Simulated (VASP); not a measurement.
A run of VASP 6.6.1 is set up as follows.

File INCAR:

```
SYSTEM = HfSiO4
PREC     = Accurate       ! precision mode
ENCUT    = 600            ! plane-wave cutoff, eV
EDIFF    = 1E-6           ! SCF threshold, eV
ISMEAR   = 0              ! smearing method
SIGMA    = 0.1            ! smearing width, eV
LREAL    = .FALSE.        ! projectors in reciprocal space
LASPH    = .TRUE.         ! aspherical terms in the spheres
NELM     = 120            ! most SCF steps
ALGO     = Normal         ! electronic algorithm
ISIF     = 2              ! what is computed and relaxed
LWAVE    = .FALSE.        ! write WAVECAR
LCHARG   = .FALSE.        ! write CHGCAR
GGA      = PE             ! functional
NBANDS   = 50             ! bands
GGA_COMPAT= .FALSE.
```

KPOINTS

```
regular mesh
0
G
  4 4 4
  0 0 0
```

The input POSCAR:

```
HfSiO4
1.0
    6.0528169540      0.0000000000      0.0000000000
    0.0000000000      4.9386084037      0.0000000000
    0.0000000000      0.0000000000      4.7877088278
Hf Si O
2 2 8
Direct
    0.5000000000      0.9427254149      0.8023933138
    0.0000000000      0.0572745851      0.3023933138
    0.5000000000      0.3542842778      0.2355690452
    0.0000000000      0.6457157222      0.7355690452
    0.7903190212      0.8265069156      0.5966145628
    0.7096809788      0.1734930844      0.0966145628
    0.2903190212      0.1734930844      0.0966145628
    0.2096809788      0.8265069156      0.5966145628
    0.0000000000      0.3485515694      0.5979786071
    0.5000000000      0.6514484306      0.0979786071
    0.0000000000      0.7036596562      0.0664309983
    0.5000000000      0.2963403438      0.5664309983
```

Potentials or basis: VASP PAW PBE potentials, release 64 (Hf_pv, Si, O).

Run with:

```bash
$ cat potpaw_PBE.64/Hf_pv/POTCAR potpaw_PBE.64/Si/POTCAR potpaw_PBE.64/O/POTCAR > POTCAR
$ mpirun -np 1 vasp_std > vasp.out
```

(1) Predict the band gap on the k mesh.

(2) What does it give for the pressure?

(3) Estimate the largest force.

Answers

(1) 4.59 eV (least direct gap 4.69 eV).

(2) -1.5 GPa.

(3) 0.206 eV/Å.

Caveat: spin-orbit coupling is left out, which moves the levels of the heavy elements.

Run time: the PBE single point behind this (12 atoms in its input) took 4.4 min of wall time on one MPI rank of virtual AMD Turin. The host was shared with other jobs, which can slow a run.
